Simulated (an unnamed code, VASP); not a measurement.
## Bi3H2: VASP beside the unnamed code

INCAR

```
SYSTEM = Bi3H2
PREC = Accurate
ENCUT = 600
EDIFF = 1E-6
ISMEAR = 0
SIGMA = 0.1
LREAL = .FALSE.
LASPH = .TRUE.
NELM = 100
ALGO = Normal
ISIF = 3
LWAVE = .FALSE.
LCHARG = .FALSE.
GGA = PE
IBRION = 2
NSW = 90
EDIFFG = -0.04
```

Contents of KPOINTS:

```
regular mesh
0
G
  4 4 4
  0 0 0
```

The input POSCAR:

```
Bi3H2
1.0
    3.9914467600      0.0000000000      0.0000000000
    0.0000000000      3.9914467600      0.0000000000
    0.0000000000      0.0000000000      6.7111940800
Bi H
3 2
Direct
    0.5000000000      0.5000000000      0.8378595300
    0.5000000000      0.5000000000      0.1621404700
    0.5000000000      0.5000000000      0.5000000000
    0.0000000000      0.5000000000      0.5000000000
    0.5000000000      0.0000000000      0.5000000000
```

Input for the unnamed code:

```yaml
crystal:
  lattice:
    - [3.99144676, 0.0, 0.0]
    - [0.0, 3.99144676, 0.0]
    - [0.0, 0.0, 6.71119408]
  atoms:
    - { symbol: Bi, position: [0.5, 0.5, 0.83785953] }
    - { symbol: Bi, position: [0.5, 0.5, 0.16214047] }
    - { symbol: Bi, position: [0.5, 0.5, 0.5] }
    - { symbol: H, position: [0.0, 0.5, 0.5] }
    - { symbol: H, position: [0.5, 0.0, 0.5] }
basis:
  ecutwfc: 420
kpoints:
  mp_grid: { grid: [4, 4, 4] }
hamiltonian:
  xc: pbe
scf:
  occupations: { method: gaussian, width: 0.1 }
  lower_state_search: "off"
output:
  forces: true
  stress: true
  eigenvalues: true
relax:
  adjacent_minimum: "off"
  f_tol: 0.04
  max_steps: 70
  cell: { stress_tol: 0.4 }
```

Alike in both runs: task relaxation of cell and atoms; functional PBE; k mesh 4 × 4 × 4; occupations gaussian, width 0.1 eV; no spin polarisation.

|  | VASP | unnamed code |
| --- | --- | --- |
| version | VASP 6.6.1 | unnamed code |
| potentials or method | VASP PAW PBE potentials, release 64 (Bi_d, H), cutoff 600 eV | scalar-relativistic, plane waves, PAW |
| valence electrons in the cell | 47 | 47 |

|  | VASP | unnamed code | unnamed code less VASP |
| --- | --- | --- | --- |
| gap on the k mesh at the Fermi level, each at its own relaxed structure (eV) | none | none | - |
| relaxed volume (Å³/atom) | 29.34 | 29.61 | +0.269 |
| relaxed length of the cell vector where the two differ most in proportion (Å) | 9.646 | 9.679 | +0.0330 |

A gap of «none» marks a metal or a gap that the smearing closes.

The k mesh is coarse, so the values compare programs but aren't converged. Spin-orbit coupling is off throughout. Noted on VASP's run: the volume moved by over 15 %.

Cost of the runs:

|  | VASP | unnamed code |
| --- | --- | --- |
| wall time | not given | 34 s |
| run on | 1 core | 1 thread |
| processor | Intel Xeon Platinum 8559C (Emerald Rapids) | Intel Xeon 6975P-C (Granite Rapids) |
| launch command | `mpirun -np 1 vasp_std > vasp.out` | `dft run input.yaml --threads 1 --pin off --max-ram 2560MiB --backend cpu --events-out ev --progress --plain --runs-dir out` |

Each time is that of a single run on a host shared with other jobs, which can slow it. The unnamed code's time covers its whole relaxation, of 16 steps. The unnamed code was a development build.
